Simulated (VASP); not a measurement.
# IrO2 (P4_2/mnm) in VASP: further runs

The runs below take IrO2 through electric field gradients, single point, with PBEsol+U.

All numbers are computed with VASP 6.6.1; they aren't measurements. Logs are shortened: lines on timing, memory, paths and dates and some standing lists are left out, and cuts for length are marked.

## Step 1: The cell of the first run

Symmetry: P4_2/mnm, No. 136, tetragonal system. Conventional cell: a = 4.505 Å, b = 4.505 Å, c = 3.159 Å, α = 90.00°, β = 90.00°, γ = 90.00°. Within 2.6 Å of Ir (site symmetry mmm) lie 6 O at 1.96 to 2.00 Å. O (site symmetry m2m) has 3 Ir at 1.96 to 2.00 Å and 1 O at 2.45 Å within 2.6 Å.

## Step 2: Electric field gradients, PBEsol+U, collinear spin

Contents of INCAR:

```
  PREC = Accurate
  ENCUT = 520
  EDIFF = 1E-8
  ISMEAR = -1
  SIGMA = 0.05
  LREAL = F
  LASPH = T
  NELM = 200
  ALGO = Normal
  ISIF = 2
  LWAVE = F
  LCHARG = F
  ISPIN = 2
  MAGMOM = 1 1 1 1 0 0 0 0 0 0 0 0
  LORBIT = 11
  LMAXMIX = 4
  LDAU = T
  LDAUTYPE = 2
  LDAUL = 2 -1
  LDAUU = 2 0
  LDAUJ = 0 0
  LDAUPRINT = 1
  GGA = PS
  LEFG = T
  NBANDS = 58
  GGA_COMPAT = F
```

Contents of KPOINTS:

```
regular mesh
0
Gamma
  3 3 3
```

Contents of POSCAR:

```
IrO2
1.0
    0.0000000000      4.5051000000      3.1586000000
    4.5051000000      0.0000000000      3.1586000000
    4.5051000000      4.5051000000      0.0000000000
Ir O
4 8
Direct
    0.0000000000      0.0000000000      0.0000000000
    0.5000000000      0.5000000000      0.5000000000
    0.2500000000      0.2500000000      0.2500000000
    0.7500000000      0.7500000000      0.7500000000
    0.0000000000      0.0000000000      0.3077000000
    0.5000000000      0.5000000000      0.8077000000
    0.5577000000      0.9423000000      0.2500000000
    0.0577000000      0.4423000000      0.7500000000
    0.0000000000      0.0000000000      0.6923000000
    0.5000000000      0.5000000000      0.1923000000
    0.9423000000      0.5577000000      0.2500000000
    0.4423000000      0.0577000000      0.7500000000
```

Potentials or basis: VASP PAW PBE potentials, release 64 (Ir, O).

Run with:

```bash
cat potpaw_PBE.64/Ir/POTCAR potpaw_PBE.64/O/POTCAR > POTCAR
mpirun -np 1 vasp_std > vasp.out
```

OUTCAR:

```text
PREC = Accurate
   ENCUT = 520
   EDIFF = 1E-8
   ISMEAR = -1
   LREAL = F
   LASPH = T
   NELM = 200
   ISIF = 2
   ISPIN = 2
   LORBIT = 11
   GGA = PS

 ion  position               nearest neighbor table
   1  0.000  0.000  0.000-   5 1.96   9 1.96   8 2.00   7 2.00  11 2.00  12 2.00   2 3.16   2 3.16

   2  0.500  0.500  0.500-   6 1.96  10 1.96   8 2.00   7 2.00  11 2.00  12 2.00   1 3.16   1 3.16

   3  0.250  0.250  0.250-   7 1.96  11 1.96   5 2.00   9 2.00  10 2.00   6 2.00   4 3.16   4 3.16

   4  0.750  0.750  0.750-   8 1.96  12 1.96   5 2.00   9 2.00  10 2.00   6 2.00   3 3.16   3 3.16

   5  0.000  0.000  0.308-   1 1.96   3 2.00   4 2.00
   6  0.500  0.500  0.808-   2 1.96   3 2.00   4 2.00
   7  0.558  0.942  0.250-   3 1.96   2 2.00   1 2.00
   8  0.058  0.442  0.750-   4 1.96   2 2.00   1 2.00
   9  0.000  0.000  0.692-   1 1.96   3 2.00   4 2.00
  10  0.500  0.500  0.192-   2 1.96   3 2.00   4 2.00
  11  0.942  0.558  0.250-   3 1.96   2 2.00   1 2.00
  12  0.442  0.058  0.750-   4 1.96   2 2.00   1 2.00

  LATTYP: Found a body centered tetragonal cell.
 ALAT       =     6.3711735198
 C/A-ratio  =     0.9915284806

  Lattice vectors:

 A1 = (   0.0000000000,  -4.5051000000,  -3.1586000000)
 A2 = (   0.0000000000,   4.5051000000,  -3.1586000000)
 A3 = (   4.5051000000,   0.0000000000,   3.1586000000)

Analysis of symmetry for initial positions (statically):
=====================================================================
 Subroutine PRICEL returns following result:

  LATTYP: Found a simple tetragonal cell.
 ALAT       =     4.5051000000
 C/A-ratio  =     0.7011165124
[... 12 lines left out ...]
 Subroutine GETGRP returns: Found 16 space group operations
 (whereof  8 operations were pure point group operations)
 out of a pool of 16 trial point group operations.

The static configuration has the point symmetry D_2h.
 The point group associated with its full space group is D_4h.

Analysis of symmetry for dynamics (positions and initial velocities):
=====================================================================
 Subroutine PRICEL returns following result:

  LATTYP: Found a simple tetragonal cell.
 ALAT       =     4.5051000000
 C/A-ratio  =     0.7011165124
[... 12 lines left out ...]
 Subroutine GETGRP returns: Found 16 space group operations
 (whereof  8 operations were pure point group operations)
 out of a pool of 16 trial point group operations.

The dynamic configuration has the point symmetry D_2h.
 The point group associated with its full space group is D_4h.

Analysis of structural, dynamic, and magnetic symmetry:
=====================================================================
 Subroutine PRICEL returns following result:

[... 1030 lines left out ...]
  free  energy   TOTEN  =       -83.9801724382 eV

  energy  without entropy=      -83.9407757618  energy(sigma->0) =      -83.96047410

 Electric field gradients (V/A^2)
---------------------------------------------------------------------
 ion       V_xx      V_yy      V_zz      V_xy      V_xz      V_yz
---------------------------------------------------------------------
   1      87.182    87.182  -174.364  -118.934     0.000     0.000
   2      87.182    87.182  -174.364  -118.934     0.000     0.000
   3      87.181    87.181  -174.362   118.935    -0.000    -0.000
   4      87.181    87.181  -174.362   118.935    -0.000    -0.000
   5     -17.623   -17.623    35.246    71.479     0.000     0.000
   6     -17.623   -17.623    35.246    71.479     0.000     0.000
   7     -17.623   -17.623    35.246   -71.476     0.001     0.001
   8     -17.623   -17.623    35.246   -71.476     0.001     0.001
   9     -17.623   -17.623    35.246    71.479     0.000     0.000
  10     -17.623   -17.623    35.246    71.479     0.000     0.000
  11     -17.623   -17.623    35.246   -71.476     0.001     0.001
  12     -17.623   -17.623    35.246   -71.476     0.001     0.001
---------------------------------------------------------------------

 Electric field gradients after diagonalization (V/A^2)
 (convention: |V_zz| > |V_xx| > |V_yy|)
----------------------------------------------------------------------
 ion       V_xx      V_yy      V_zz     asymmetry (V_yy - V_xx)/ V_zz
----------------------------------------------------------------------
   1    -174.364   -31.752   206.116       0.692
   2    -174.364   -31.752   206.116       0.692
   3    -174.362   -31.754   206.116       0.692
   4    -174.362   -31.754   206.116       0.692
   5      53.855    35.246   -89.102       0.209
   6      53.855    35.246   -89.102       0.209
   7      53.853    35.246   -89.099       0.209
   8      53.853    35.246   -89.099       0.209
   9      53.855    35.246   -89.102       0.209
  10      53.855    35.246   -89.102       0.209
  11      53.853    35.246   -89.099       0.209
  12      53.853    35.246   -89.099       0.209
----------------------------------------------------------------------

           NMR quadrupolar parameters

 Cq : quadrupolar parameter    Cq=e*Q*V_zz/h
 eta: asymmetry parameters     (V_yy - V_xx)/ V_zz
 Q  : nuclear electric quadrupole moment in mb (millibarn)
----------------------------------------------------------------------
 ion       Cq(MHz)       eta       Q (mb)
----------------------------------------------------------------------
   1       0.498       0.692       1.000
   2       0.498       0.692       1.000
   3       0.498       0.692       1.000
   4       0.498       0.692       1.000
   5      -0.215       0.209       1.000
   6      -0.215       0.209       1.000
   7      -0.215       0.209       1.000
   8      -0.215       0.209       1.000
   9      -0.215       0.209       1.000
  10      -0.215       0.209       1.000
  11      -0.215       0.209       1.000
  12      -0.215       0.209       1.000
----------------------------------------------------------------------

 total charge

# of ion       s       p       d       tot
------------------------------------------
    1        0.621   0.831   6.994   8.446
    2        0.621   0.831   6.994   8.446
    3        0.621   0.831   6.994   8.446
    4        0.621   0.831   6.994   8.446
    5        1.548   3.435   0.000   4.983
    6        1.548   3.435   0.000   4.983
    7        1.548   3.435   0.000   4.983
    8        1.548   3.435   0.000   4.983
    9        1.548   3.435   0.000   4.983
   10        1.548   3.435   0.000   4.983
   11        1.548   3.435   0.000   4.983
   12        1.548   3.435   0.000   4.983
--------------------------------------------------
tot         14.866  30.806  27.976  73.648

 magnetization (x)

# of ion       s       p       d       tot
------------------------------------------
    1       -0.000  -0.000   0.000   0.000
    2       -0.000  -0.000   0.000   0.000
    3       -0.000  -0.000   0.000   0.000
    4       -0.000  -0.000   0.000   0.000
    5        0.000   0.000   0.000   0.000
    6        0.000   0.000   0.000   0.000
    7        0.000   0.000   0.000   0.000
    8        0.000   0.000   0.000   0.000
    9        0.000   0.000   0.000   0.000
   10        0.000   0.000   0.000   0.000
   11        0.000   0.000   0.000   0.000
   12        0.000   0.000   0.000   0.000
--------------------------------------------------
tot          0.000   0.000   0.000   0.000
```

Wall time 3.4 min (1 thread of Oxide Virtual Turin-like, shared host); peak memory 0.32 GiB.

Results:

```yaml
Free_energy: -83.9802 eV
Pressure: -3.6 GPa
Largest_force: 0.084 eV/Å
Band_gap_on_the_k_mesh: zero (filled and empty bands overlap)
Net_moment: 0.00 μB per cell
Largest_electric_field_gradient_by_atom: Ir +206.1; O -89.1 V/Å²
Valence_electrons_inside_the_program's_atomic_spheres: Ir 8.45; O 4.98
```

Forces on the atoms (eV/Å):
```
Ir   0.000  0.000  0.000
Ir   0.000  0.000  0.000
Ir   0.000  0.000  0.000
Ir   0.000  0.000  0.000
O    0.060  0.060  0.000
O    0.060  0.060  0.000
O   -0.060  0.060  0.000
O   -0.060  0.060  0.000
O   -0.060 -0.060  0.000
O   -0.060 -0.060  0.000
O    0.060 -0.060  0.000
O    0.060 -0.060  0.000
```

Stress tensor (GPa, compression positive):
```
-3.58  0.00  0.00
 0.00 -3.58  0.00
 0.00  0.00 -3.76
```

Electric field gradients, principal values (V/Å²):
```tsv
atom	least	middle	greatest (by size)
1 Ir	-31.752	-174.364	206.116
2 Ir	-31.752	-174.364	206.116
3 Ir	-31.754	-174.362	206.116
4 Ir	-31.754	-174.362	206.116
5 O	35.246	53.855	-89.102
6 O	35.246	53.855	-89.102
7 O	35.246	53.853	-89.099
8 O	35.246	53.853	-89.099
9 O	35.246	53.855	-89.102
10 O	35.246	53.855	-89.102
11 O	35.246	53.853	-89.099
12 O	35.246	53.853	-89.099
```

Eigenvalues of the final occupation matrices:
```csv
site,spin,trace,eigenvalues
site 1 d,1,3.53,0.47 0.51 0.78 0.84 0.93
site 1 d,2,3.53,0.47 0.51 0.78 0.84 0.93
site 2 d,1,3.53,0.47 0.51 0.78 0.84 0.93
site 2 d,2,3.53,0.47 0.51 0.78 0.84 0.93
site 3 d,1,3.53,0.47 0.51 0.78 0.84 0.93
site 3 d,2,3.53,0.47 0.51 0.78 0.84 0.93
site 4 d,1,3.53,0.47 0.51 0.78 0.84 0.93
site 4 d,2,3.53,0.47 0.51 0.78 0.84 0.93
```

Caveat: the k points lie up to 0.47 Å⁻¹ apart, too coarse for converged energies and pressures of a metal; without QUAD_EFG the Cq values of the log hold for a quadrupole moment of 1 mb, not for the nuclei; the PAW data sets were made with another functional, which shifts forces and pressure a little; spin-orbit coupling is left out, which moves the levels of the heavy elements.

## Step 3: Single point, PBEsol+U, collinear spin

Contents of INCAR:

```
SYSTEM = IrO2
PREC = Accurate ; ENCUT = 600
EDIFF = 1E-6 ; ISMEAR = -1
SIGMA = 0.05 ; LREAL = .FALSE.
LASPH = .TRUE. ; NELM = 200
ALGO = Normal ; ISIF = 2
LWAVE = .FALSE. ; LCHARG = .FALSE.
ISPIN = 2 ; MAGMOM = 1 1 0 0 0 0
LORBIT = 11 ; LMAXMIX = 4
LDAU = .TRUE. ; LDAUTYPE = 2
LDAUL = 2 -1 ; LDAUU = 2 0
LDAUJ = 0 0 ; LDAUPRINT = 1
GGA = PS ; NBANDS = 34
GGA_COMPAT = .FALSE.
```

Contents of KPOINTS:

```
regular mesh
0
G
  7 7 10
  0 0 0
```

Contents of POSCAR:

```
IrO2
1.0
    4.4823220075      0.0000000000      0.0000000000
    0.0000000000      4.4823220075      0.0000000000
    0.0000000000      0.0000000000      3.1480915123
Ir O
2 4
Direct
    0.0000000000      0.0000000000      0.0000000000
    0.5000000000      0.5000000000      0.5000000000
    0.3083436158      0.3083436158      0.0000000000
    0.1916563842      0.8083436158      0.5000000000
    0.6916563842      0.6916563842      0.0000000000
    0.8083436158      0.1916563842      0.5000000000
```

Potentials or basis: VASP PAW PBE potentials, release 64 (Ir, O).

Run with:

```bash
cat potpaw_PBE.64/Ir/POTCAR potpaw_PBE.64/O/POTCAR > POTCAR
mpirun -np 1 vasp_std > vasp.out
```

Run time: 5.5 min. Hardware: 1 thread of Oxide Virtual Turin-like, shared host; peak memory 0.33 GiB.

It converged, with:

* Free energy: -41.9965 eV
* Pressure: 0.3 GPa
* Largest force: 0.005 eV/Å
* Band gap on the k mesh: zero (filled and empty bands overlap)
* Net moment: 0.00 μB per cell
* Valence electrons inside the program's atomic spheres: Ir 8.50; O 4.99

Forces in eV/Å, atoms in the order of the input:
```
Ir   0.000  0.000  0.000
Ir   0.000  0.000  0.000
O   -0.004 -0.004  0.000
O    0.004 -0.004  0.000
O    0.004  0.004  0.000
O   -0.004  0.004  0.000
```

Stress tensor (GPa, compression positive):
```
0.15 0.00 0.00
0.00 0.15 0.00
0.00 0.00 0.49
```

Levels at points of the mesh, in eV from the Fermi level:
Spin up:
```csv
k point,band 18,band 19,band 20,band 21,band 22,band 23,band 24,band 25
"(0.00, 0.00, 0.00)",-2.70,-2.56,-2.47,-2.08,1.09,1.27,4.46,4.53
"(0.00, 0.00, 0.50)",-2.32,-0.69,-0.69,0.25,0.25,2.70,2.70,3.08
```
Spin down:
```
           k point  band 19  band 20  band 21  band 22  band 23  band 24
(0.00, 0.00, 0.00)    -2.56    -2.47    -2.08     1.09     1.27     4.46
(0.00, 0.00, 0.50)    -0.69    -0.69     0.25     0.25     2.70     2.70
```

Eigenvalues of the final occupation matrices:
| site | spin | trace | eigenvalues |
| --- | --- | --- | --- |
| site 1 d | 1 | 3.54 | 0.47 0.52 0.77 0.85 0.93 |
| site 1 d | 2 | 3.54 | 0.47 0.52 0.77 0.85 0.93 |
| site 2 d | 1 | 3.54 | 0.47 0.52 0.77 0.85 0.93 |
| site 2 d | 2 | 3.54 | 0.47 0.52 0.77 0.85 0.93 |

Caveat: the PAW data sets were made with another functional, which shifts forces and pressure a little; spin-orbit coupling is left out, which moves the levels of the heavy elements.
